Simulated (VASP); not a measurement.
**BaTe: single point with PBEsol**

The system is BaTe.

```
Ba Te
1.0
     0.00000    3.42398    3.42398
     3.42398    0.00000    3.42398
     3.42398    3.42398    0.00000
Ba Te
1 1
Direct
  0.50000 0.50000 0.50000
  0.00000 0.00000 0.00000
```

| Property | Result |
| --- | --- |
| Program | VASP 6.6.1 |
| Task | single point |
| Functional | PBEsol |
| Potentials or basis | VASP PAW PBE potentials, release 64 (Ba_sv, Te) |
| Cutoff | 520 eV |
| k mesh | 8 × 8 × 8 |
| Occupations | gaussian, width 0.05 eV |
| Spin | no spin polarisation |
| Dipole correction | no |
| Further INCAR settings | ALGO = Normal; EDIFF = 1e-07; NBANDS = 15 |

* Pressure: 1.9 GPa
* Band gap on the k mesh: 1.27 eV (least direct gap 1.66 eV)

Levels at points of the mesh, in eV from the valence-band top:
```
           k point  band 4  band 5  band 6  band 7  band 8  band 9  band 10  band 11  band 12  band 13
(0.00, 0.00, 0.00)  -11.98   -9.73    0.00    0.00    0.00    2.81     2.81     2.81     3.02     3.53
(0.50, 0.00, 0.00)  -11.99   -8.77   -2.47   -1.29   -1.29    4.16     4.85     4.98     4.98     7.05
(0.50, 0.50, 0.00)  -12.09   -9.51   -1.17   -0.39   -0.39    1.27     4.52     4.83     5.87     5.94
```

It took 71 s on 1 thread of Oxide Virtual Turin-like Processor (shared host), peak memory 0.18 GiB.

Caveat: the PAW data sets were made with another functional, which shifts forces and pressure a little; spin-orbit coupling is left out, which moves the levels of the heavy elements. A k mesh can miss the band edges.
